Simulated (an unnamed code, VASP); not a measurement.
**One calculation of WS2, two programs**

File INCAR:

```
ALGO = Normal
EDIFF = 1E-6
ENCUT = 520
GGA = PS
ISIF = 2
ISMEAR = 0
LASPH = True
LCHARG = False
LREAL = False
LWAVE = False
NBANDS = 35
NELM = 60
PREC = Accurate
SIGMA = 0.05
```

File KPOINTS:

```
k-points
0
Gamma
  12 12 2
```

Contents of POSCAR:

```
WS2
1.0
    3.1878363484      0.0000000000      0.0000000000
   -1.5939181742      2.7607472609      0.0000000000
    0.0000000000      0.0000000000     22.0391065948
W S
2 4
Direct
    0.3333333333      0.6666666667      0.6345659624
    0.6666666667      0.3333333333      0.3654340376
    0.3333333333      0.6666666667      0.2989660749
    0.6666666667      0.3333333333      0.5680485953
    0.3333333333      0.6666666667      0.4319514047
    0.6666666667      0.3333333333      0.7010339251
```

Input for the unnamed code:

```yaml
crystal:
  lattice:
    - [3.1878363484, 0.0, 0.0]
    - [-1.5939181742, 2.7607472609, 0.0]
    - [0.0, 0.0, 22.0391065948]
  atoms:
    - { symbol: W, position: [0.3333333333, 0.6666666667, 0.6345659624] }
    - { symbol: W, position: [0.6666666667, 0.3333333333, 0.3654340376] }
    - { symbol: S, position: [0.3333333333, 0.6666666667, 0.2989660749] }
    - { symbol: S, position: [0.6666666667, 0.3333333333, 0.5680485953] }
    - { symbol: S, position: [0.3333333333, 0.6666666667, 0.4319514047] }
    - { symbol: S, position: [0.6666666667, 0.3333333333, 0.7010339251] }
basis:
  ecutwfc: 420
kpoints:
  mp_grid: { grid: [12, 12, 2] }
hamiltonian:
  xc: pbesol
  pseudopotentials: { kind: paw, paw: { folder: soft_1 } }
scf:
  occupations: { method: gaussian, width: 0.05 }
output:
  forces: true
  stress: true
  eigenvalues: true
```

Alike in both runs: task single point; functional PBEsol; k mesh 12 × 12 × 2; occupations gaussian, width 0.05 eV; no spin polarisation.

|  | VASP | unnamed code |
| --- | --- | --- |
| version | VASP 6.6.1 | unnamed code |
| potentials or method | VASP PAW PBE potentials, release 64 (W_sv, S) | scalar-relativistic, plane waves, PAW |
| plane-wave cutoff (eV) | 520 | 420 |
| valence electrons in the cell | 52 | 52 |

|  | VASP | unnamed code | unnamed code less VASP |
| --- | --- | --- | --- |
| gap on the k mesh at the Fermi level (eV) | 0.49 | 0.47 | -0.021 |
| least direct gap on the mesh (eV) | 1.49 | 1.48 | -0.003 |
| rms of the force components (eV/Å) | 0.920 | 0.910 | -0.0096 |

VASP's potentials were made for PBE, not for PBEsol, and the unnamed code warns of the same on its side. Atom by atom the forces differ by 0.010 eV/Å (rms over components).

Spin-orbit coupling is off throughout.

Run times:

|  | unnamed code | VASP |
| --- | --- | --- |
| wall time | 15 s | not given |
| run on | 2 threads | 1 core |
| processor | Arm Neoverse N1 | Intel Xeon Platinum 8488C (Sapphire Rapids) |
| launch command | `dft run input.yaml --threads 2 --pin off --max-ram 4096MiB --backend cpu --events-out ev --progress --plain --runs-dir out` | `mpirun -np 1 vasp_std > vasp.out` |

Each run was timed once on a shared host, so it is rough. A time includes anything else that the run computed. The unnamed code was a development build. These times show the scale of the cost.
